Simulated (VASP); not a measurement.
Here is a VASP 6.6.1 calculation.

File INCAR:

```
PREC = Accurate ; ENCUT = 500
EDIFF = 1E-6 ; ISMEAR = 0
SIGMA = 0.05 ; LREAL = F
LASPH = T ; NELM = 200
ALGO = Normal ; ISIF = 2
LWAVE = F ; LCHARG = F
GGA = PE ; NBANDS = 15
GGA_COMPAT = F ; LMAXMIX = 6
```

The input KPOINTS:

```
regular mesh
0
Gamma
  8 8 8
```

Contents of POSCAR:

```
AcAs
1.0
    0.0000000000      3.4604742831      3.4604742831
    3.4604742831      0.0000000000      3.4604742831
    3.4604742831      3.4604742831      0.0000000000
Ac As
1 1
Direct
    0.0000000000      0.0000000000      0.0000000000
    0.2500000000      0.2500000000      0.2500000000
```

Potentials or basis: VASP PAW PBE potentials, release 64 (Ac, As).

Command:

```sh
$ cat potpaw_PBE.64/Ac/POTCAR potpaw_PBE.64/As/POTCAR > POTCAR
$ mpirun -np 1 vasp_std > vasp.out
```

Q: What does it give for the band gap on the k mesh?

A: 1.12 eV (least direct gap 1.43 eV).

Q: What does it give for the pressure?

A: 2.4 GPa.

Caveat: spin-orbit coupling is left out, which moves the levels of the heavy elements. A k mesh can miss the band edges.

Cost: the PBE single point behind this (2 atoms in its input) took 61 s on one MPI rank of Intel Xeon 8259CL. The host was shared with other jobs.
